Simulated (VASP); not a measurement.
# Sn (I4_1/amd) in VASP: further runs

Runs on Sn. Level: PBE. Tasks: single point, relaxation of cell and atoms.

Everything below comes from runs of VASP 6.6.1. Logs are shortened: lines on timing, memory, paths and dates and some standing lists are left out, and cuts for length are marked.

**1. The cell of the first run**

It takes space group I4_1/amd (No. 141, tetragonal). Conventional cell: a = 5.605 Å, b = 5.605 Å, c = 3.095 Å, α = 90.00°, β = 90.00°, γ = 90.00°. Sn (site symmetry -4m2) has 10 Sn at 2.91 to 3.64 Å within 3.8 Å.

**2. Single point, PBE**

The input, INCAR:

```
ALGO     = Fast           # electronic algorithm
EDIFF    = 1E-6           # SCF threshold, eV
ENCUT    = 520            # plane-wave cutoff, eV
GGA      = PE             # functional
ISIF     = 2              # what is computed and relaxed
ISMEAR   = 0              # smearing method
LASPH    = T              # aspherical terms in the spheres
LCHARG   = F              # write CHGCAR
LREAL    = F              # projectors in reciprocal space
LWAVE    = F              # write WAVECAR
NBANDS   = 21             # bands
NELM     = 100            # most SCF steps
PREC     = Accurate       # precision mode
SIGMA    = 0.1            # smearing width, eV
```

The input, KPOINTS:

```
k-points
0
Gamma
  8 8 8
```

The input, POSCAR:

```
Sn
1.0
   -2.8024334776      2.8024334776      1.5474817147
    2.8024334776     -2.8024334776      1.5474817147
    2.8024334776      2.8024334776     -1.5474817147
Sn
2
Direct
    0.0000000000      0.0000000000      0.0000000000
    0.7500000000      0.2500000000      0.5000000000
```

Potentials or basis: VASP PAW PBE potentials, release 64 (Sn_d).

On the command line:

```console
$ cat potpaw_PBE.64/Sn_d/POTCAR > POTCAR
$ mpirun -np 1 vasp_std > vasp.out
```

OUTCAR:

```text
EDIFF = 1E-6
   ENCUT = 520
   GGA = PE
   ISIF = 2
   ISMEAR = 0
   LASPH = T
   LREAL = F
   NELM = 100
   PREC = Accurate

 ion  position               nearest neighbor table
   1  0.000  0.000  0.000-   2 2.91   2 2.91   2 2.91   2 2.91   2 3.64   2 3.64   2 3.64   2 3.64

   2  0.750  0.250  0.500-   1 2.91   1 2.91   1 2.91   1 2.91   1 3.64   1 3.64   1 3.64   1 3.64

  LATTYP: Found a body centered tetragonal cell.
 ALAT       =     5.6048669552
 C/A-ratio  =     0.5521921313

  Lattice vectors:

 A1 = (  -2.8024334776,   2.8024334776,   1.5474817147)
 A2 = (   2.8024334776,  -2.8024334776,   1.5474817147)
 A3 = (   2.8024334776,   2.8024334776,  -1.5474817147)

Analysis of symmetry for initial positions (statically):
=====================================================================
 Subroutine PRICEL returns:
 Original cell was already a primitive cell.

 Routine SETGRP: Setting up the symmetry group for a
 body centered tetragonal supercell.

 Subroutine GETGRP returns: Found 16 space group operations
 (whereof  8 operations were pure point group operations)
 out of a pool of 16 trial point group operations.

The static configuration has the point symmetry D_2d.
 The point group associated with its full space group is D_4h.

Analysis of symmetry for dynamics (positions and initial velocities):
=====================================================================
 Subroutine PRICEL returns:
 Original cell was already a primitive cell.

 Routine SETGRP: Setting up the symmetry group for a
 body centered tetragonal supercell.

 Subroutine GETGRP returns: Found 16 space group operations
 (whereof  8 operations were pure point group operations)
 out of a pool of 16 trial point group operations.

The dynamic configuration has the point symmetry D_2d.
 The point group associated with its full space group is D_4h.

 Subroutine INISYM returns: Found 16 space group operations
 (whereof  8 operations are pure point group operations),
 and found     1 'primitive' translations

----------------------------------------------------------------------------------------

                                     Primitive cell

  volume of cell :      48.6134

  direct lattice vectors                    reciprocal lattice vectors
    -2.802433478  2.802433478  1.547481715     0.000000000  0.178416367  0.323105595
     2.802433478 -2.802433478  1.547481715     0.178416367  0.000000000  0.323105595
     2.802433478  2.802433478 -1.547481715     0.178416367  0.178416367  0.000000000

  length of vectors
     4.254640578  4.254640578  4.254640578     0.369092977  0.369092977  0.252318846
[... 81 lines left out ...]
   EDIFF  = 0.1E-05   stopping-criterion for ELM
   LREAL  =      F    real-space projection
   EDIFFG = 0.1E-04   stopping-criterion for IOM
   NSW    =      0    number of steps for IOM
   IBRION =     -1    ionic relax: 0-MD 1-quasi-New 2-CG
   NFREE  =      0    steps in history (QN), initial steepest desc. (CG)
   ISIF   =      2    stress and relaxation
   ISYM   =      2    0-nonsym 1-usesym 2-fastsym
   POTIM  = 0.5000    time-step for ionic-motion
   TEBEG  =    0.0;   TEEND  =   0.0 temperature during run
   PSTRESS=    0.0 pullay stress
   NELECT =      28.0000    total number of electrons
   NUPDOWN=      -1.0000    fix difference up-down
   EMIN   =  10.00;   EMAX   =-10.00  energy-range for DOS
   EFERMI =   0.00;   METHOD = LEGACY
   ISMEAR =     0;   SIGMA  =   0.10  broadening in eV -4-tet -1-fermi 0-gaus
   EFERMI_NEDOS =   21; number of points for ismear=-14 and -15
   IALGO  =     68    algorithm
   IMIX   =      4    mixing-type and parameters
     AMIX     =   0.40;   BMIX     =  1.00
     AMIX_MAG =   1.60;   BMIX_MAG =  1.00
  volume/ion in A,a.u.               =      24.31       164.03
  Fermi-wavevector in a.u.,A,eV,Ry     =   1.362099  2.573995 25.243089  1.855315
  Thomas-Fermi vector in A             =   2.488618
   LORBIT       =      0    0 simple, 1 ext, 2 COOP (PROOUT), +10 PAW based schemes
   GGA     = PE    functional components
   LHFCALC =     F    Hartree Fock is set to
   AEXX    =    0.0000 exact exchange contribution
   IVDW    =     0    specifies the selected vdW correction
   LEPSILON=     F    determine dielectric tensor
   LRPA    =     F    only Hartree local field effects (RPA)
 non-spin polarized calculation
 RMM-DIIS sequential band-by-band and
 Gauss-broadening in eV      SIGMA  =   0.10
  energy-cutoff  :      520.00
  volume of cell :       48.61
 maximum number of plane-waves:      1330
   NGX = 15   NGY = 15   NGZ = 15

 number of electron      27.9999987 magnetization

 Free energy of the ion-electron system (eV)
  ---------------------------------------------------
  ext. energy  EPLUGINS =         0.00000000
  ---------------------------------------------------
  free energy    TOTEN  =        -7.36139553 eV

  energy without entropy =       -7.35547092  energy(sigma->0) =       -7.35843323

 E-fermi :   9.3801     XC(G=0): -10.8353

 val. band max:        9.3795891797   @ k =  -0.2500   0.2500   0.0000
 cond. band min:       9.4352537097   @ k =  -0.3750   0.1250   0.0000
 fundamental gap:      0.0556645300
 Fermi energy:         9.3801271562

 k-point     1 :       0.0000    0.0000    0.0000
  band No.  band energies     occupation
      1     -12.4528      2.00000
      2     -12.3034      2.00000
      3     -12.2873      2.00000
      4     -12.2344      2.00000
      5     -12.0449      2.00000
      6     -12.0449      2.00000
[... 565 lines left out ...]
     20      17.9027      0.00000
     21      18.5980      0.00000

 [... further k-points ...]

------------------------ aborting loop because EDIFF is reached ----------------------------------------

  FORCE on cell =-STRESS in cart. coord.  units (eV):
  Direction    XX          YY          ZZ          XY          YZ          ZX
  --------------------------------------------------------------------------------------
  -------------------------------------------------------------------------------------
  Total        3.2602555      3.2602555      3.2916681      0.0000000      0.0000000      0.0000000
  in kB      107.4499135    107.4499135    108.4851966      0.0000000      0.0000000      0.0000000
  external PRESSURE =     107.7950079 kB  Pullay stress =       0.0000000 kB

 VOLUME and BASIS-vectors are now :
 -----------------------------------------------------------------------------
  energy-cutoff  :      520.00
  volume of cell :       48.61
      direct lattice vectors                 reciprocal lattice vectors
    -2.802433478  2.802433478  1.547481715     0.000000000  0.178416367  0.323105595
     2.802433478 -2.802433478  1.547481715     0.178416367  0.000000000  0.323105595
     2.802433478  2.802433478 -1.547481715     0.178416367  0.178416367  0.000000000

 POSITION                                       TOTAL-FORCE (eV/Angst)
 -----------------------------------------------------------------------------------
      0.00000      0.00000      0.00000         0.000000     -0.000000      0.000000
      0.00000      2.80243      0.77374        -0.000000      0.000000     -0.000000
 -----------------------------------------------------------------------------------
    total drift:                                0.000000     -0.000000      0.000000

  FREE ENERGIE OF THE ION-ELECTRON SYSTEM (eV)
  ---------------------------------------------------
  free  energy   TOTEN  =        -7.3613955344 eV

  energy  without entropy=       -7.3554709186  energy(sigma->0) =       -7.35843323
```

It took 80 s on 1 thread of Intel Xeon 8259CL, shared host; peak memory 0.2 GiB.

Results:

```yaml
Free_energy: -7.3614 eV
Pressure: 10.8 GPa
Band_gap_on_the_k_mesh: zero (bands 14 and 15 overlap by 4.29 eV)
```

Levels at points of the mesh, in eV from the Fermi level:
```
           k point  band 11  band 12  band 13  band 14  band 15  band 16  band 17  band 18
(0.00, 0.00, 0.00)   -11.97    -3.10    -2.20    -2.20     2.88     6.96     6.96     7.46
(0.50, 0.00, 0.00)    -7.23    -5.83    -2.15    -1.88    -1.39     2.15     3.18     5.32
(0.50, 0.50, 0.00)    -9.47    -9.47     0.69     0.69     1.96     1.96     6.29     6.29
(0.50, 0.50, 0.50)    -7.75    -7.75    -5.43    -5.43     5.19     5.19    10.77    10.77
```

Caveat: the cell stands under pressure; spin-orbit coupling is left out, which moves the levels of the heavy elements.

**3. Single point, PBE**

The input, INCAR:

```
SYSTEM = Sn
ALGO     = Normal         ! electronic algorithm
EDIFF    = 1E-7           ! SCF threshold, eV
ENCUT    = 520            ! plane-wave cutoff, eV
GGA      = PE             ! functional
ISIF     = 2              ! what is computed and relaxed
ISMEAR   = 0              ! smearing method
LASPH    = .True.         ! aspherical terms in the spheres
LCHARG   = .True.         ! write CHGCAR
LELF     = .True.         ! ELF
LREAL    = .False.        ! projectors in reciprocal space
LVHAR    = .True.       
LWAVE    = .False.        ! write WAVECAR
NBANDS   = 21             ! bands
NELM     = 80             ! most SCF steps
PREC     = Accurate       ! precision mode
SIGMA    = 0.1            ! smearing width, eV
```

The input, KPOINTS:

```
k-points
0
Gamma
  8 8 8
  0 0 0
```

POSCAR is that of step 2.

Potentials or basis: VASP PAW PBE potentials, release 64 (Sn_d).

On the command line:

```console
$ cat potpaw_PBE.64/Sn_d/POTCAR > POTCAR
$ mpirun -np 1 vasp_std > vasp.out
```

Wall time 67 s (1 thread of Intel Xeon 8259CL, shared host); peak memory 0.2 GiB.

The run converged. Its results:

```yaml
Free_energy: -7.3614 eV
Pressure: 10.8 GPa
Band_gap_on_the_k_mesh: zero (bands 14 and 15 overlap by 4.29 eV)
```

Stress tensor (GPa, compression positive):
```
10.78  0.00  0.00
 0.00 10.78  0.00
 0.00  0.00 10.88
```

Levels at points of the mesh, in eV from the Fermi level:
| k point | band 10 | band 11 | band 12 | band 13 | band 14 | band 15 | band 16 | band 17 | band 18 | band 19 |
| --- | --- | --- | --- | --- | --- | --- | --- | --- | --- | --- |
| (0.00, 0.00, 0.00) | -21.14 | -11.97 | -3.10 | -2.20 | -2.20 | 2.88 | 6.96 | 6.96 | 7.46 | 7.55 |
| (0.50, 0.00, 0.00) | -21.23 | -7.23 | -5.83 | -2.15 | -1.88 | -1.39 | 2.15 | 3.18 | 5.32 | 7.66 |
| (0.50, 0.50, 0.00) | -21.31 | -9.47 | -9.47 | 0.69 | 0.69 | 1.96 | 1.96 | 6.29 | 6.29 | 9.93 |
| (0.50, 0.50, 0.50) | -21.40 | -7.75 | -7.75 | -5.43 | -5.43 | 5.19 | 5.19 | 10.77 | 10.77 | 13.15 |

Caveat: the cell stands under pressure; spin-orbit coupling is left out, which moves the levels of the heavy elements.

**4. Relaxation of cell and atoms, PBE, target pressure 10.9 GPa, at which the enthalpy is minimised**

The input, INCAR:

```
SYSTEM = Sn
ALGO = Normal ; EDIFF = 1E-6
EDIFFG = -0.05 ; ENCUT = 600
GGA = PE ; IBRION = 2
ISIF = 3 ; ISMEAR = 0
LASPH = .TRUE. ; LCHARG = .FALSE.
LREAL = .FALSE. ; LWAVE = .FALSE.
NELM = 100 ; NSW = 80
PREC = Accurate ; PSTRESS = 109.0
SIGMA = 0.1
```

The input, KPOINTS:

```
k-points
0
G
  8 8 8
  0 0 0
```

POSCAR is that of step 3.

On the command line:

```console
$ cat potpaw_PBE.64/Sn_d/POTCAR > POTCAR
$ mpirun -np 1 vasp_std > vasp.out
```

Run time: 85 s. Hardware: 1 thread of Intel Xeon 8259CL, shared host; peak memory 0.23 GiB.

The run converged. Its results:

```
Free energy             : -7.3615 eV
Pressure after relaxing : 10.8 GPa
Band gap on the k mesh  : zero (bands 14 and 15 overlap by 4.29 eV)
```

Stress tensor (GPa, compression positive):
```
10.79  0.00  0.00
 0.00 10.79  0.00
 0.00  0.00 10.90
```

Final structure:
```yaml
crystal:
  lattice:
    - [-2.80243, 2.80243, 1.54748]
    - [2.80243, -2.80243, 1.54748]
    - [2.80243, 2.80243, -1.54748]
  atoms:
    - { symbol: Sn, position: [0.00000, 0.00000, 0.00000] }
    - { symbol: Sn, position: [0.75000, 0.25000, 0.50000] }
```

Levels at points of the mesh, in eV from the Fermi level:
| k point | band 11 | band 12 | band 13 | band 14 | band 15 | band 16 | band 17 | band 18 |
| --- | --- | --- | --- | --- | --- | --- | --- | --- |
| (0.00, 0.00, 0.00) | -11.97 | -3.10 | -2.20 | -2.20 | 2.88 | 6.96 | 6.96 | 7.46 |
| (0.50, 0.00, 0.00) | -7.23 | -5.83 | -2.15 | -1.88 | -1.39 | 2.15 | 3.18 | 5.32 |
| (0.50, 0.50, 0.00) | -9.47 | -9.47 | 0.69 | 0.69 | 1.96 | 1.96 | 6.29 | 6.29 |
| (0.50, 0.50, 0.50) | -7.75 | -7.75 | -5.43 | -5.43 | 5.19 | 5.19 | 10.77 | 10.77 |

Caveat: the cell is relaxed towards a set pressure, so the run minimises the enthalpy, not the energy; spin-orbit coupling is left out, which moves the levels of the heavy elements.

**5. Relaxation of cell and atoms, PBE, target pressure 10.9 GPa, at which the enthalpy is minimised**

This run uses another cell than the first one, of 27.17 Å³/atom.

The input, INCAR:

```
PREC = Accurate
ENCUT = 600
EDIFF = 1E-6
ISMEAR = 0
SIGMA = 0.1
LREAL = F
LASPH = T
NELM = 80
ALGO = Normal
ISIF = 3
LWAVE = F
LCHARG = F
GGA = PE
IBRION = 2
NSW = 80
EDIFFG = -0.05
PSTRESS = 109.0
```

The input, KPOINTS:

```
Automatic mesh
0
Gamma
  8 8 8
```

The input, POSCAR:

```
Sn
1.0
   -2.9196440750      2.9196440750      1.5938000000
    2.9196440750     -2.9196440750      1.5938000000
    2.9196440750      2.9196440750     -1.5938000000
Sn
2
Direct
    0.0000000000      0.0000000000      0.0000000000
    0.7500000000      0.2500000000      0.5000000000
```

On the command line:

```console
$ cat potpaw_PBE.64/Sn_d/POTCAR > POTCAR
$ mpirun -np 1 vasp_std > vasp.out
```

Run time: 4.8 min. Hardware: 1 thread of Intel Xeon 8259CL, shared host; peak memory 0.25 GiB.

The run converged. Its results:

```yaml
Free_energy: -7.3607 eV
Relaxed_volume: 24.30 Å³/atom
Relaxed_cell: a = 4.255 Å, b = 4.255 Å, c = 4.255 Å, α = 97.58°, β = 97.58°, γ = 137.39°
Space_group_after_relaxing_to_0.1_Å: I4_1/amd (No. 141)
Energy_change_on_relaxing_the_run_minimises_the_enthalpy: +110.4 meV/atom
Ionic_steps: 5
Pressure_after_relaxing: 10.9 GPa
Band_gap_on_the_k_mesh: zero (bands 14 and 15 overlap by 4.29 eV)
```

Stress tensor (GPa, compression positive):
```
10.87  0.00  0.00
 0.00 10.87  0.00
 0.00  0.00 11.06
```

The path:
```tsv
step	energy change (eV)	largest force (eV/Å)	pressure (GPa)	volume (Å³)
1	0.0000	0.0000	2.35	54.34
2	0.7297	0.0000	23.60	43.72
3	0.2145	0.0000	10.72	48.69
4	0.2219	0.0000	10.98	48.58
5	0.2207	0.0000	10.93	48.60
```

Final structure:
```
Sn
1.0
    -2.80338    2.80338    1.54593
     2.80338   -2.80338    1.54593
     2.80338    2.80338   -1.54593
Sn
2
Direct
  0.00000 0.00000 0.00000
  0.75000 0.25000 0.50000
```

Levels at points of the mesh, in eV from the Fermi level:
```tsv
k point	band 12	band 13	band 14	band 15	band 16	band 17
(0.00, 0.00, 0.00)	-3.11	-2.21	-2.21	2.88	6.94	6.94
(0.50, 0.00, 0.00)	-5.83	-2.15	-1.89	-1.38	2.14	3.18
(0.50, 0.50, 0.00)	-9.47	0.68	0.68	1.94	1.94	6.31
(0.50, 0.50, 0.50)	-7.76	-5.44	-5.44	5.21	5.21	10.75
```

Caveat: the cell is relaxed towards a set pressure, so the run minimises the enthalpy, not the energy; spin-orbit coupling is left out, which moves the levels of the heavy elements.

**6. Single point, PBE**

The input, INCAR:

```
  ALGO = Fast
  EDIFF = 1E-6
  ENCUT = 520
  GGA = PE
  ISIF = 2
  ISMEAR = -1
  LASPH = True
  LCHARG = False
  LREAL = False
  LWAVE = False
  NBANDS = 21
  NELM = 80
  PREC = Accurate
  SIGMA = 0.1
```

The input, KPOINTS:

```
k-points
0
Gamma
  16 16 16
```

The input, POSCAR:

```
Sn
1.0
   -2.8253837821      2.8253837821      1.5215632004
    2.8253837821     -2.8253837821      1.5215632004
    2.8253837821      2.8253837821     -1.5215632004
Sn
2
Direct
    0.0000000000      0.0000000000      0.0000000000
    0.7500000000      0.2500000000      0.5000000000
```

Potentials or basis: VASP PAW PBE potentials, release 64 (Sn_d).

On the command line:

```console
$ cat potpaw_PBE.64/Sn_d/POTCAR > POTCAR
$ mpirun -np 1 vasp_std > vasp.out
```

Run time: 6.2 min. Hardware: 1 thread of Intel Xeon 8259CL, shared host; peak memory 0.39 GiB.

The run converged. Its results:

* Free energy: -7.3876 eV
* Pressure: 10.9 GPa
* Band gap on the k mesh: zero (bands 14 and 15 overlap by 4.90 eV)

Levels at points of the mesh, in eV from the Fermi level:
| k point | band 12 | band 13 | band 14 | band 15 | band 16 | band 17 |
| --- | --- | --- | --- | --- | --- | --- |
| (0.00, 0.00, 0.00) | -3.43 | -2.36 | -2.36 | 2.74 | 6.67 | 6.67 |
| (0.50, 0.00, 0.00) | -5.80 | -2.22 | -2.03 | -1.32 | 2.13 | 3.10 |
| (0.50, 0.50, 0.00) | -9.57 | 0.50 | 0.50 | 1.68 | 1.68 | 6.68 |
| (0.50, 0.50, 0.50) | -7.93 | -5.51 | -5.51 | 5.64 | 5.64 | 10.33 |

Caveat: the cell stands under pressure; spin-orbit coupling is left out, which moves the levels of the heavy elements.

**7. The runs side by side**

```tsv
task	cell	k mesh	cutoff (eV)	smearing	gap on the mesh (eV)	pressure (GPa)
single point	a = 4.255 Å, angles 97.6, 97.6, 137.3°, 2 atoms	8 × 8 × 8	520	gaussian 0.1 eV	none	10.8
relaxation of cell and atoms	relaxed to 10.9 GPa from a = 4.255 Å, angles 97.6, 97.6, 137.3°, 2 atoms	8 × 8 × 8	600	gaussian 0.1 eV	none	10.8
relaxation of cell and atoms	relaxed to 10.9 GPa from a = 4.426 Å, angles 97.5, 97.5, 137.8°, 2 atoms	8 × 8 × 8	600	gaussian 0.1 eV	none	10.9
single point	a = 4.276 Å, angles 97.3, 97.3, 138.3°, 2 atoms	16 × 16 × 16	520	fermi-dirac 0.1 eV	none	10.9
```

Alike in all rows: level PBE; potentials or basis VASP PAW PBE potentials, release 64 (Sn_d); no spin polarisation.

Caveats: spin-orbit coupling is left out, which moves the levels of the heavy elements; the cell stands under pressure (at least some runs); the cell is relaxed towards a set pressure, so the run minimises the enthalpy, not the energy (at least some runs).

Total energies depend on the potentials used, so only differences within one code and one set of settings carry meaning.

The gap in the log of VASP goes by the Fermi energy; the results here count the filled bands.